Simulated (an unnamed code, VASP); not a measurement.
# Two plane-wave programs on PtSeO

```
CELL_PARAMETERS angstrom
3.43791 0.00000 0.00000
-1.71896 2.97732 0.00000
0.00000 0.00000 29.29638
ATOMIC_POSITIONS crystal
Pt 0.00000 0.00000 0.31146
O 0.33333 0.66667 0.34347
Se 0.66667 0.33333 0.26669
```

Alike in both runs: task single point; functional LDA; k mesh 12 × 12 × 1; no spin polarisation.

|  | VASP | unnamed code |
| --- | --- | --- |
| version | VASP 6.6.1 | unnamed code |
| potentials or method | VASP PAW LDA potentials, release 64 (Pt, O, Se) | plane waves, PAW |
| plane-wave cutoff (eV) | 520 | 420 |
| occupations | gaussian, width 0.01 eV | fixed |
| valence electrons in the cell | 22 | 40 |

|  | VASP | unnamed code | unnamed code less VASP |
| --- | --- | --- | --- |
| gap on the k mesh at the Fermi level (eV) | 0.74 | 0.76 | +0.015 |
| rms of the force components (eV/Å) | 0.206 | 0.233 | +0.0277 |

LDA's correlation is that of Perdew and Zunger in VASP and of Perdew and Wang (1992) in the unnamed code. Atom by atom the forces differ by 0.030 eV/Å (rms over components). VASP's potentials hold 22 valence electrons a cell and the unnamed code's 40, so a difference there can come from the potentials and not from the codes. The unnamed code's warnings: xc potential rough in thin density.

Neither program's run includes spin-orbit coupling.

Time and hardware:

|  | VASP | unnamed code |
| --- | --- | --- |
| wall time | not given | 6.7 s |
| run on | 1 core | 2 threads |
| processor | Intel Xeon 6975P-C (Granite Rapids) | AMD EPYC 7R13 (Zen 3) |
| launch command | `mpirun -np 1 vasp_std > vasp.out` | `dft run input.yaml --threads 2 --pin off --max-ram 20275MiB --backend cpu --events-out ev --progress --plain --runs-dir out` |

Each run was timed once on a shared host, so it is rough. A time includes anything else that the run computed. The unnamed code was a development build. These times show the scale of the cost.
